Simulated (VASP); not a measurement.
Write the native input for VASP 6.6.1 that does the following.

```yaml
Task: single point
Functional: PBE
Potentials_or_basis: VASP PAW PBE potentials, release 64 (K_sv, Ta_pv, O)
Cutoff: 600 eV
k_mesh: 10 × 10 × 10
Occupations: gaussian, width 0.02 eV
Spin: no spin polarisation
Dipole_correction: no
Further_INCAR_settings: ALGO = Normal; EDIFF = 1e-06; NBANDS = 27
```

The structure of KTaO3 lies in POSCAR:

```
KTaO3
1.0
    3.9883000000      0.0000000000      0.0000000000
    0.0000000000      3.9883000000      0.0000000000
    0.0000000000      0.0000000000      3.9883000000
K Ta O
1 1 3
Direct
    0.5000000000      0.5000000000      0.5000000000
    0.0000000000      0.0000000000      0.0000000000
    0.5000000000      0.0000000000      0.0000000000
    0.0000000000      0.5000000000      0.0000000000
    0.0000000000      0.0000000000      0.5000000000
```

The input as run:

INCAR

```
PREC = Accurate
ENCUT = 600
EDIFF = 1E-6
ISMEAR = 0
SIGMA = 0.02
LREAL = F
LASPH = T
NELM = 120
ALGO = Normal
ISIF = 2
LWAVE = F
LCHARG = F
GGA = PE
NBANDS = 27
GGA_COMPAT = F
```

KPOINTS

```
regular mesh
0
Gamma
  10 10 10
```

Potentials or basis: VASP PAW PBE potentials, release 64 (K_sv, Ta_pv, O).

Launch:

```console
$ cat potpaw_PBE.64/K_sv/POTCAR potpaw_PBE.64/Ta_pv/POTCAR potpaw_PBE.64/O/POTCAR > POTCAR
$ mpirun -np 1 vasp_std > vasp.out
```

It gave:

| Property | Result |
| --- | --- |
| Pressure | 5.9 GPa |
| Band gap on the k mesh | 2.18 eV (least direct gap 2.80 eV) |

Caveat: the cell stands under pressure; spin-orbit coupling is left out, which moves the levels of the heavy elements.

It used 62 s of CPU time on 1 thread of Intel Xeon 8481C (shared host).
